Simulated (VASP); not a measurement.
# Sn2GeN2: single point with PBE

Crystal: Sn2GeN2.

```
CELL_PARAMETERS angstrom
0.00000 3.20044 4.74801
3.19849 0.00000 4.74801
3.19849 3.20044 0.00000
ATOMIC_POSITIONS crystal
Sn 0.25000 0.25000 0.25000
Sn 0.75000 0.75000 0.75000
Ge 0.50000 0.50000 0.50000
N 0.23842 0.23842 0.76158
N 0.76158 0.76158 0.23842
```

The cell was generated, and may not be a known phase.

- Program: VASP 6.6.1
- Task: single point
- Functional: PBE
- Potentials or basis: VASP PAW PBE potentials, release 64 (Sn_d, Ge_d, N)
- Cutoff: 600 eV
- k mesh: 3 × 3 × 3
- Occupations: gaussian, width 0.15 eV
- Spin: no spin polarisation

- Pressure: 0.0 GPa
- Band gap on the k mesh: 0.16 eV (least direct gap 0.43 eV)

Stress tensor (GPa, compression positive):
```
 0.17  0.00  0.00
 0.00  0.03  0.00
 0.00  0.00 -0.21
```

Levels at points of the mesh, in eV from the valence-band top:
```
           k point  band 23  band 24  band 25  band 26  band 27  band 28  band 29  band 30
(0.00, 0.00, 0.00)    -3.60    -3.59    -3.22    -1.63     0.29     0.29     1.07     2.89
```

Run time: 31 s on 1 thread of Intel(R) Xeon(R) Processor (Emerald Rapids), on a shared host, peak memory 0.28 GiB.

Caveat: the k points lie up to 0.51 Å⁻¹ apart; spin-orbit coupling is left out, which moves the levels of the heavy elements. A k mesh can miss the band edges.
